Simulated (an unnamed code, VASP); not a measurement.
Two plane-wave programs on MoS2

INCAR

```
PREC = Accurate
ENCUT = 520
EDIFF = 1E-6
ISMEAR = 0
SIGMA = 0.05
LREAL = F
LASPH = T
NELM = 60
ALGO = Normal
ISIF = 2
LWAVE = F
LCHARG = T
GGA = PE
IVDW = 12
LELF = T
LVHAR = T
NBANDS = 49
```

File KPOINTS:

```
Automatic mesh
0
Gamma
  10 10 2
```

POSCAR

```
MoS2
1.0
   -1.5764743774     -2.7305337185      0.0000000000
    1.5764743774     -2.7305337185      0.0000000000
    0.0000000000      0.0000000000     18.4896049492
Mo S
3 6
Direct
    1.0000000000      1.0000000000      0.8108311688
    0.3333333333      0.3333333333      0.1621926501
    0.6666666667      0.6666666667      0.4865119094
    1.0000000000      1.0000000000      0.5710377996
    0.3333333333      0.3333333333      0.8953570590
    0.6666666667      0.6666666667      0.2467185402
    1.0000000000      1.0000000000      0.4019031741
    0.3333333333      0.3333333333      0.7262224334
    0.6666666667      0.6666666667      0.0775839147
```

Input for the unnamed code:

```yaml
crystal:
  lattice:
    - [-1.5764743774, -2.7305337185, 0.0]
    - [1.5764743774, -2.7305337185, 0.0]
    - [0.0, 0.0, 18.4896049492]
  atoms:
    - { symbol: Mo, position: [1.0, 1.0, 0.8108311688] }
    - { symbol: Mo, position: [0.3333333333, 0.3333333333, 0.1621926501] }
    - { symbol: Mo, position: [0.6666666667, 0.6666666667, 0.4865119094] }
    - { symbol: S, position: [1.0, 1.0, 0.5710377996] }
    - { symbol: S, position: [0.3333333333, 0.3333333333, 0.895357059] }
    - { symbol: S, position: [0.6666666667, 0.6666666667, 0.2467185402] }
    - { symbol: S, position: [1.0, 1.0, 0.4019031741] }
    - { symbol: S, position: [0.3333333333, 0.3333333333, 0.7262224334] }
    - { symbol: S, position: [0.6666666667, 0.6666666667, 0.0775839147] }
basis:
  ecutwfc: 420
kpoints:
  mp_grid: { grid: [10, 10, 2] }
hamiltonian:
  xc: pbe
  dispersion: d3bj
scf:
  occupations: { method: gaussian, width: 0.05 }
output:
  forces: true
  stress: true
  eigenvalues: true
```

Alike in both runs: task single point; functional PBE; dispersion D3(BJ); k mesh 10 × 10 × 2; occupations gaussian, width 0.05 eV; no spin polarisation.

|  | VASP | unnamed code |
| --- | --- | --- |
| version | VASP 6.6.1 | unnamed code |
| potentials or method | VASP PAW PBE potentials, release 64 (Mo_sv, S) | scalar-relativistic, plane waves, PAW |
| plane-wave cutoff (eV) | 520 | 420 |
| valence electrons in the cell | 78 | 78 |

|  | VASP | unnamed code | unnamed code less VASP |
| --- | --- | --- | --- |
| gap on the k mesh at the Fermi level (eV) | 0.91 | 0.89 | -0.017 |
| least direct gap on the mesh (eV) | 1.94 | 1.94 | -0.004 |
| pressure (GPa) | -0.3 | -0.2 | +0.15 |
| traceless stress, the component that is largest in VASP (GPa) | -0.27 | -0.23 | +0.042 |
| rms of the force components (eV/Å) | 0.032 | 0.035 | +0.0032 |

Atom by atom the forces differ by 0.006 eV/Å (rms over components).

How long it took:

|  | unnamed code | VASP |
| --- | --- | --- |
| wall time | 4.5 s | not given |
| run on | 2 threads | 1 core |
| processor | Intel Xeon 6975P-C (Granite Rapids) | Intel Xeon 8259CL |
| launch command | `dft run input.yaml --threads 2 --pin off --max-ram 5120MiB --backend cpu --events-out ev --progress --plain --runs-dir out` | `mpirun -np 1 vasp_std > vasp.out` |

Each run was timed once on a host shared with other jobs, which can slow it. A run may also have computed things that aren't shown. The unnamed code was a development build. These times show the scale of the cost.
